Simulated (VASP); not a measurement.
MgO:

```xyz
4
Lattice="3.4864 0.0000 0.0000 -1.7432 3.0193 0.0000 0.0000 0.0000 4.1780" Properties=species:S:1:pos:R:3 pbc="T T T"
Mg    1.7432    1.0064    3.1335
Mg    0.0000    2.0129    1.0445
O     1.7432    1.0064    1.0445
O     0.0000    2.0129    3.1335
```

| Item | Value |
| --- | --- |
| Program | VASP 6.6.1 |
| Task | relaxation of cell and atoms |
| Functional | LDA |
| Potentials or basis | VASP PAW LDA potentials, release 64 (Mg_sv, O) |
| Cutoff | 840 eV |
| k mesh | 6 × 6 × 4 |
| Occupations | gaussian, width 0.01 eV |
| Spin | no spin polarisation |

At the start: pressure -3.5 GPa; volume 10.99 Å³/atom.

Problem. How do energy, volume and symmetry change on relaxing?

Solution. Over 3 steps the energy falls by 3.1 meV/atom and the volume is 10.72 Å³/atom (-2.5 %); space group P6_3/mmc (No. 194, to 0.1 Å) before and after.

The path:
```tsv
step	energy change (eV)	largest force (eV/Å)	pressure (GPa)	volume (Å³)
1	0.0000	0.0000	-3.53	43.98
2	-0.0107	0.0000	1.41	42.46
3	-0.0125	0.0000	0.01	42.87
```

Final structure:
```yaml
crystal:
  lattice:
    - [3.45731, 0.00000, 0.00000]
    - [-1.72866, 2.99412, 0.00000]
    - [0.00000, 0.00000, 4.14108]
  atoms:
    - { symbol: Mg, position: [0.66667, 0.33333, 0.75000] }
    - { symbol: Mg, position: [0.33333, 0.66667, 0.25000] }
    - { symbol: O, position: [0.66667, 0.33333, 0.25000] }
    - { symbol: O, position: [0.33333, 0.66667, 0.75000] }
```

The LDA cell relaxation behind this (4 atoms in its input) took 31 s (wall time) on one MPI rank of Intel Xeon 6975P-C (Granite Rapids). The command was `mpirun -np 1 vasp_std > vasp.out`. The host was shared, so the time is rough.
